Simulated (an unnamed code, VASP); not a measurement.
# CsGeBr3: VASP beside the unnamed code

```
Cs Ge Br
1.0
     3.80432    2.19642    3.10600
    -3.80432    2.19642    3.10600
     0.00000   -4.39285    3.10600
Cs Ge Br
1 1 3
Direct
  0.00361 0.00361 0.00361
  0.50321 0.50321 0.50321
  0.00382 0.50368 0.50368
  0.50368 0.50368 0.00382
  0.50368 0.00382 0.50368
```

Alike in both runs: task electric field gradients; functional LDA; k mesh 9 × 9 × 9; no spin polarisation.

|  | VASP | unnamed code |
| --- | --- | --- |
| version | VASP 6.6.1 | unnamed code |
| potentials or method | VASP PAW LDA potentials, release 64 (Cs_sv, Ge_d, Br) | scalar-relativistic, plane waves, PAW |
| plane-wave cutoff (eV) | 410 | 420 |
| occupations | gaussian, width 0.01 eV | fixed |
| valence electrons in the cell | 44 | 44 |

The unnamed code gave:

- gap on the k mesh at the Fermi level (eV): 0.99
- least direct gap on the mesh (eV): 0.99
- size of Vzz on the site where it differs most (V/Å²): 295.5

Q: Estimate VASP's values.

A: gap on the k mesh at the Fermi level (eV): 0.98; least direct gap on the mesh (eV): 0.98; size of Vzz on the site where it differs most (V/Å²): 287.2.

LDA's correlation is that of Perdew and Zunger in VASP and of Perdew and Wang (1992) in the unnamed code.

Neither program's run includes spin-orbit coupling.

Cost of the runs:

|  | VASP | unnamed code |
| --- | --- | --- |
| wall time | not given | 64 s |
| run on | 1 core | 4 threads |
| processor | Intel Xeon Platinum 8259CL (Skylake/Cascade Lake) | Intel Xeon at 2.5 GHz (Skylake/Cascade Lake) |
| launch command | `mpirun -np 1 vasp_std > vasp.out` | `dft run input.yaml --threads 4 --pin off --max-ram 10240MiB --backend cpu --events-out ev --progress --plain --runs-dir out` |

Each time is that of a single run on a shared host, so it is rough. A time includes anything else that the run computed. The unnamed code was a development build. These times show the scale of the cost.
